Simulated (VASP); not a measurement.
# CdGeSe2Br (P1) in VASP: a series of runs

Runs on CdGeSe2Br. Level: PBEsol. Tasks: single point.

Program: VASP 6.6.1. These are calculated values, not measurements. Logs are shortened: lines on timing, memory, paths and dates and some standing lists are left out, and cuts for length are marked.

## Step 1: The cell of the first run

The typed cell holds 10 atoms: a = 3.954 Å, b = 6.800 Å, c = 9.716 Å, α = 88.94°, β = 90.00°, γ = 106.90°.

## Step 2: Single point, PBEsol

Input file INCAR:

```
SYSTEM = CdGeSe2Br
  ALGO = Normal
  EDIFF = 1E-6
  ENCUT = 410
  GGA = PS
  GGA_COMPAT = .False.
  ISIF = 2
  ISMEAR = -1
  LASPH = .True.
  LCHARG = .False.
  LREAL = .False.
  LWAVE = .False.
  NBANDS = 56
  NELM = 120
  PREC = Accurate
  SIGMA = 0.1
```

Input file KPOINTS:

```
k-points
0
Gamma
  4 2 2
  0 0 0
```

Input file POSCAR:

```
CdGeSe2Br
1.0
   -0.0000001500      3.9535190000      0.0000000000
    6.5060580800     -1.9767592500      0.0000000000
    0.1882220000      0.0000000000     -9.7145230000
Ge Cd Br Se
2 2 2 4
Direct
    0.2211713265      0.5516139820      0.3032452546
    0.7331164571      0.4142010933      0.6848919911
   -0.0156940589      0.0035731412     -0.0016632829
   -0.0114414660      0.0047385370      0.5095886849
    0.3839178496      0.7340572772      0.9267395836
    0.6009322215      0.2744466506      0.0635645209
    0.3757410592      0.7289129501      0.5419880111
    0.6710638213      0.2973799504      0.4472318404
    0.9647533196      0.8388869708      0.2704986133
    0.0534680266      0.1620702466      0.7496975405
```

Potentials or basis: VASP PAW PBE potentials, release 64 (Ge_d, Cd, Br, Se).

Launch:

```
cat potpaw_PBE.64/Ge_d/POTCAR potpaw_PBE.64/Cd/POTCAR potpaw_PBE.64/Br/POTCAR potpaw_PBE.64/Se/POTCAR > POTCAR
mpirun -np 1 vasp_std > vasp.out
```

OUTCAR:

```text
SYSTEM = CdGeSe2Br
   EDIFF = 1E-6
   ENCUT = 410
   GGA = PS
   ISIF = 2
   ISMEAR = -1
   LASPH = .True.
   LREAL = .False.
   NELM = 120
   PREC = Accurate

 ion  position               nearest neighbor table
   1  0.221  0.552  0.303-   9 2.46   7 2.62   8 2.72
   2  0.733  0.414  0.685-   8 2.45  10 2.48  10 2.80
   3  0.984  0.004  0.998-  10 2.61   5 2.64   6 2.68   6 2.79   5 2.84   9 2.84
   4  0.989  0.005  0.510-  10 2.57   9 2.59   7 2.61   8 2.70   7 2.76   8 2.91
   5  0.384  0.734  0.927-   3 2.64   3 2.84
   6  0.601  0.274  0.064-   3 2.68   3 2.79
   7  0.376  0.729  0.542-   4 2.61   1 2.62   4 2.76
   8  0.671  0.297  0.447-   2 2.45   4 2.70   1 2.72   4 2.91
   9  0.965  0.839  0.270-   1 2.46   4 2.59   3 2.84
  10  0.053  0.162  0.750-   2 2.48   4 2.57   3 2.61   2 2.80

  LATTYP: Found a base centered monoclinic cell.
 ALAT       =    13.0121160100
 B/A-ratio  =     0.3038336729
 C/A-ratio  =     0.7467153115
 COS(beta)  =    -0.0193716851

  Lattice vectors:

 A1 = (  -6.5060579300,  -1.9767597500,   0.0000000000)
 A2 = (  -6.5060580800,   1.9767592500,   0.0000000000)
 A3 = (   0.1882220000,   0.0000000000,  -9.7145230000)

Analysis of symmetry for initial positions (statically):
=====================================================================
 Subroutine PRICEL returns:
 Original cell was already a primitive cell.

 Routine SETGRP: Setting up the symmetry group for a
 base centered monoclinic supercell.

 Subroutine GETGRP returns: Found  1 space group operations
 (whereof  1 operations were pure point group operations)
 out of a pool of  4 trial point group operations.

The static configuration has the point symmetry C_1 .

Analysis of symmetry for dynamics (positions and initial velocities):
=====================================================================
 Subroutine PRICEL returns:
 Original cell was already a primitive cell.

 Routine SETGRP: Setting up the symmetry group for a
 base centered monoclinic supercell.

 Subroutine GETGRP returns: Found  1 space group operations
 (whereof  1 operations were pure point group operations)
 out of a pool of  4 trial point group operations.

The dynamic configuration has the point symmetry C_1 .

 Subroutine INISYM returns: Found  1 space group operations
 (whereof  1 operations are pure point group operations),
 and found     1 'primitive' translations

----------------------------------------------------------------------------------------

                                     Primitive cell

  volume of cell :     249.8753

  direct lattice vectors                    reciprocal lattice vectors
    -0.000000150  3.953519000  0.000000000     0.076851442  0.252939220  0.001489021
     6.506058080 -1.976759250  0.000000000     0.153702903  0.000000006  0.002978043
     0.188222000  0.000000000 -9.714523000     0.000000000  0.000000000 -0.102938662

  length of vectors
     3.953519000  6.799733000  9.716346260     0.264360758  0.153731750  0.102938662

  position of ions in fractional coordinates (direct lattice)
     0.221171326  0.551613982  0.303245255
     0.733116457  0.414201093  0.684891991
     0.984305941  0.003573141  0.998336717
     0.988558534  0.004738537  0.509588685
     0.383917850  0.734057277  0.926739584
     0.600932222  0.274446651  0.063564521
     0.375741059  0.728912950  0.541988011
     0.671063821  0.297379950  0.447231840
     0.964753320  0.838886971  0.270498613
     0.053468027  0.162070247  0.749697541

  ion indices of the primitive-cell ions
   primitive index   ion index
                 1           1
                 2           2
                 3           3
                 4           4
                 5           5
                 6           6
                 7           7
                 8           8
                 9           9
                10          10

----------------------------------------------------------------------------------------

 KPOINTS: k-points

Automatic generation of k-mesh.
 Grid dimensions read from file:
 generate k-points for:    4    2    2

 Generating k-lattice:

  Cartesian coordinates                     Fractional coordinates (reciprocal lattice)
     0.019212860  0.063234805  0.000372255     0.250000000 -0.000000000  0.000000000
     0.076851451  0.000000003  0.001489022     0.000000000  0.500000000  0.000000000
     0.000000000  0.000000000 -0.051469331     0.000000000  0.000000000  0.500000000

  Length of vectors
     0.066090189  0.076865875  0.051469331

  Shift w.r.t. Gamma in fractional coordinates (k-lattice)
     0.000000000  0.000000000  0.000000000

 -----------------------------------------------------------------------------
|                                                                             |
|           W    W    AA    RRRRR   N    N  II  N    N   GGGG   !!!           |
|           W    W   A  A   R    R  NN   N  II  NN   N  G    G  !!!           |
|           W    W  A    A  R    R  N N  N  II  N N  N  G       !!!           |
|           W WW W  AAAAAA  RRRRR   N  N N  II  N  N N  G  GGG   !            |
|           WW  WW  A    A  R   R   N   NN  II  N   NN  G    G                |
|           W    W  A    A  R    R  N    N  II  N    N   GGGG   !!!           |
|                                                                             |
|     Your reciprocal lattice and k-lattice belong to different lattice       |
|     classes:                                                                |
|                                                                             |
|        The reciprocal lattice is base-centered monoclinic,                  |
|        whereas your k-lattice is triclinic.                                 |
|                                                                             |
|     Results are often still useful ...                                      |
|                                                                             |
 -----------------------------------------------------------------------------

 WARNING: IBZKPT: internal override: KBLOWUP is changed to .FALSE.
      ... skipping the blow-up phase ...

 Subroutine IBZKPT returns following result:
 ===========================================

 Found     12 irreducible k-points:

 Following reciprocal coordinates:
            Coordinates               Weight
  0.000000  0.000000  0.000000      1.000000
  0.250000 -0.000000  0.000000      2.000000
  0.500000 -0.000000  0.000000      1.000000
 -0.000000  0.500000  0.000000      1.000000
  0.250000  0.500000  0.000000      2.000000
  0.500000  0.500000  0.000000      1.000000
  0.000000  0.000000  0.500000      1.000000
  0.250000 -0.000000  0.500000      2.000000
  0.500000 -0.000000  0.500000      1.000000
 -0.000000  0.500000  0.500000      1.000000
  0.250000  0.500000  0.500000      2.000000
  0.500000  0.500000  0.500000      1.000000
   k-points           NKPTS =     12   k-points in BZ     NKDIM =     12   number of bands    NBANDS=     56
   number of dos      NEDOS =    301   number of ions     NIONS =     10
   total plane-waves  NPLWV =  86016
   dimension x,y,z NGX =    28 NGY =   48 NGZ =   64
   dimension x,y,z NGXF=    56 NGYF=   96 NGZF=  128
   ions per type =               2   2   2   4
   NGX,Y,Z   is equivalent  to a cutoff of  11.77, 11.74, 10.95 a.u.
   NGXF,Y,Z  is equivalent  to a cutoff of  23.55, 23.47, 21.90 a.u.
 SYSTEM =  CdGeSe2Br
   PREC   = accura    normal or accurate (medium, high low for compatibility)
   ISTART =      0    job   : 0-new  1-cont  2-samecut
   ICHARG =      2    charge: 1-file 2-atom 10-const
   ISPIN  =      1    spin polarized calculation?
   LNONCOLLINEAR =      F non collinear calculations
   LSORBIT =      F    spin-orbit coupling
   LASPH  =      T    aspherical Exc in radial PAW
   ENCUT  =  410.0 eV  30.13 Ry    5.49 a.u.   6.53 11.23 16.04*2*pi/ulx,y,z
   NELM   =    120;   NELMIN=  2; NELMDL= -5     # of ELM steps
   EDIFF  = 0.1E-05   stopping-criterion for ELM
   LREAL  =      F    real-space projection
   EDIFFG = 0.1E-04   stopping-criterion for IOM
   NSW    =      0    number of steps for IOM
   IBRION =     -1    ionic relax: 0-MD 1-quasi-New 2-CG
   NFREE  =      0    steps in history (QN), initial steepest desc. (CG)
   ISIF   =      2    stress and relaxation
   ISYM   =      2    0-nonsym 1-usesym 2-fastsym
   POTIM  = 0.5000    time-step for ionic-motion
   TEBEG  =    0.0;   TEEND  =   0.0 temperature during run
   PSTRESS=    0.0 pullay stress
   NELECT =      90.0000    total number of electrons
   NUPDOWN=      -1.0000    fix difference up-down
   EMIN   =  10.00;   EMAX   =-10.00  energy-range for DOS
   EFERMI =   0.00;   METHOD = LEGACY
   ISMEAR =    -1;   SIGMA  =   0.10  broadening in eV -4-tet -1-fermi 0-gaus
   EFERMI_NEDOS =   21; number of points for ismear=-14 and -15
   IALGO  =     38    algorithm
   IMIX   =      4    mixing-type and parameters
     AMIX     =   0.40;   BMIX     =  1.00
     AMIX_MAG =   1.60;   BMIX_MAG =  1.00
  volume/ion in A,a.u.               =      24.99       168.62
  Fermi-wavevector in a.u.,A,eV,Ry     =   1.164791  2.201135 18.459535  1.356738
  Thomas-Fermi vector in A             =   2.301324
   LORBIT       =      0    0 simple, 1 ext, 2 COOP (PROOUT), +10 PAW based schemes
   GGA     = PS    functional components
   LHFCALC =     F    Hartree Fock is set to
   AEXX    =    0.0000 exact exchange contribution
   IVDW    =     0    specifies the selected vdW correction
   LEPSILON=     F    determine dielectric tensor
   LRPA    =     F    only Hartree local field effects (RPA)
 non-spin polarized calculation
  energy-cutoff  :      410.00
  volume of cell :      249.88
 maximum number of plane-waves:      4751
 NGX is ok and might be reduce to    28

 number of electron      89.9999997 magnetization

 Free energy of the ion-electron system (eV)
  ---------------------------------------------------
  ext. energy  EPLUGINS =         0.00000000
  ---------------------------------------------------
  free energy    TOTEN  =       -34.06175036 eV

  energy without entropy =      -33.84257059  energy(sigma->0) =      -33.95216048

 E-fermi :   2.2576     XC(G=0):  -9.6660

 val. band max:        2.2497473830   @ k =  -0.0000   0.5000   0.5000
 cond. band min:       2.2608661512   @ k =   0.5000  -0.0000   0.5000
 fundamental gap:      0.0111187682
 Fermi energy:         2.2576095688

 k-point     1 :       0.0000    0.0000    0.0000
  band No.  band energies     occupation
      1     -21.9685      2.00000
      2     -21.9582      2.00000
      3     -21.9401      2.00000
      4     -21.9356      2.00000
      5     -21.9112      2.00000
      6     -21.8563      2.00000
[... 48 lines left out ...]
     55       7.5949      0.00000
     56       7.8359      0.00000

 k-point     2 :       0.2500   -0.0000    0.0000
  band No.  band energies     occupation
      1     -21.9702      2.00000
      2     -21.9558      2.00000
      3     -21.9401      2.00000
      4     -21.9352      2.00000
      5     -21.9114      2.00000
      6     -21.8569      2.00000
[... 48 lines left out ...]
     55       8.4628      0.00000
     56       8.8867      0.00000
[... 529 lines left out ...]
     55       8.4527      0.00000
     56       8.7334      0.00000

 k-point    12 :       0.5000    0.5000    0.5000
  band No.  band energies     occupation
      1     -21.9721      2.00000
      2     -21.9536      2.00000
      3     -21.9402      2.00000
      4     -21.9346      2.00000
      5     -21.9116      2.00000
      6     -21.8578      2.00000
[... 48 lines left out ...]
     55       8.6434      0.00000
     56       8.7979      0.00000

------------------------ aborting loop because EDIFF is reached ----------------------------------------

  FORCE on cell =-STRESS in cart. coord.  units (eV):
  Direction    XX          YY          ZZ          XY          YZ          ZX
  --------------------------------------------------------------------------------------
  -------------------------------------------------------------------------------------
  Total        1.5567695     -0.1335843      3.8367446     -1.1480653     -0.4029249     -0.8504462
  in kB        9.9818644     -0.8565303     24.6008564     -7.3612904     -2.5835179     -5.4529836
  external PRESSURE =      11.2420635 kB  Pullay stress =       0.0000000 kB

 VOLUME and BASIS-vectors are now :
 -----------------------------------------------------------------------------
  energy-cutoff  :      410.00
  volume of cell :      249.88
      direct lattice vectors                 reciprocal lattice vectors
    -0.000000150  3.953519000  0.000000000     0.076851442  0.252939220  0.001489021
     6.506058080 -1.976759250  0.000000000     0.153702903  0.000000006  0.002978043
     0.188222000  0.000000000 -9.714523000     0.000000000  0.000000000 -0.102938662

 POSITION                                       TOTAL-FORCE (eV/Angst)
 -----------------------------------------------------------------------------------
      3.64591     -0.21600     -2.94588         0.346653      0.427065     -0.421665
      2.82373      2.07961     -6.65340         0.606338     -0.484671     -0.121653
      0.21116      3.88441     -9.69837        -0.308156      0.120923     -0.724395
      0.12674      3.89892     -4.95041         0.091567      0.445566      0.201593
      4.95025      0.06677     -9.00283        -0.158306     -0.281310      0.002743
      1.79753      1.83328     -0.61750         0.219014      0.246055     -0.221886
      4.84436      0.04461     -5.26515        -1.131055     -0.519279     -0.531744
      2.01895      2.06522     -4.34464         0.004921     -0.171007      0.640321
      5.50876      2.15589     -2.62777        -0.377987     -0.435342      0.993243
      1.19555     -0.10899     -7.28295         0.707012      0.652002      0.183441
 -----------------------------------------------------------------------------------
    total drift:                                0.001350      0.001337     -0.000874

  FREE ENERGIE OF THE ION-ELECTRON SYSTEM (eV)
  ---------------------------------------------------
  free  energy   TOTEN  =       -34.0617503647 eV

  energy  without entropy=      -33.8425705882  energy(sigma->0) =      -33.95216048
```

Run time: 2.2 min. Hardware: 1 thread of Intel Xeon (Emerald Rapids), shared host; peak memory 0.34 GiB.

What came out:

```yaml
Free_energy: -34.0618 eV
Pressure: 1.1 GPa
Largest_force: 1.353 eV/Å
Band_gap_on_the_k_mesh: zero (bands 45 and 46 overlap by 0.35 eV)
```

Forces in eV/Å, atoms in the order of the input:
```
Ge   0.347  0.427 -0.422
Ge   0.606 -0.485 -0.122
Cd  -0.308  0.121 -0.724
Cd   0.092  0.446  0.202
Br  -0.158 -0.281  0.003
Br   0.219  0.246 -0.222
Se  -1.131 -0.519 -0.532
Se   0.005 -0.171  0.640
Se  -0.378 -0.435  0.993
Se   0.707  0.652  0.183
```

Stress tensor (GPa, compression positive):
```
 1.00 -0.74 -0.55
-0.74 -0.09 -0.26
-0.55 -0.26  2.46
```

Levels at points of the mesh, in eV from the Fermi level:
| k point | band 41 | band 42 | band 43 | band 44 | band 45 | band 46 | band 47 | band 48 | band 49 | band 50 |
| --- | --- | --- | --- | --- | --- | --- | --- | --- | --- | --- |
| (0.00, 0.00, 0.00) | -0.96 | -0.78 | -0.72 | -0.30 | -0.21 | 0.18 | 1.98 | 2.46 | 3.08 | 3.76 |
| (0.50, 0.00, 0.00) | -1.45 | -1.37 | -0.92 | -0.72 | -0.57 | 0.01 | 2.75 | 3.02 | 3.29 | 3.55 |
| (0.00, 0.50, 0.00) | -0.73 | -0.47 | -0.39 | -0.23 | 0.01 | 0.34 | 2.06 | 2.86 | 3.00 | 3.44 |
| (0.50, 0.50, 0.00) | -1.48 | -1.29 | -1.11 | -0.74 | -0.46 | -0.10 | 2.79 | 2.98 | 3.66 | 3.76 |
| (0.00, 0.00, 0.50) | -1.07 | -0.77 | -0.67 | -0.24 | -0.19 | 0.37 | 2.06 | 2.40 | 2.66 | 3.51 |
| (0.50, 0.00, 0.50) | -1.14 | -1.01 | -0.87 | -0.54 | -0.27 | 0.00 | 2.50 | 2.82 | 3.27 | 3.56 |
| (0.00, 0.50, 0.50) | -0.80 | -0.73 | -0.46 | -0.07 | -0.01 | 0.27 | 2.28 | 2.59 | 2.83 | 3.45 |
| (0.50, 0.50, 0.50) | -1.20 | -1.02 | -0.92 | -0.63 | -0.31 | -0.26 | 2.71 | 2.81 | 3.00 | 3.45 |

Caveat: the k points lie up to 0.48 Å⁻¹ apart; the PAW data sets were made with another functional, which shifts forces and pressure a little.

[end of part 1 of 2]

The gap in the log of VASP goes by the Fermi energy; the results here count the filled bands.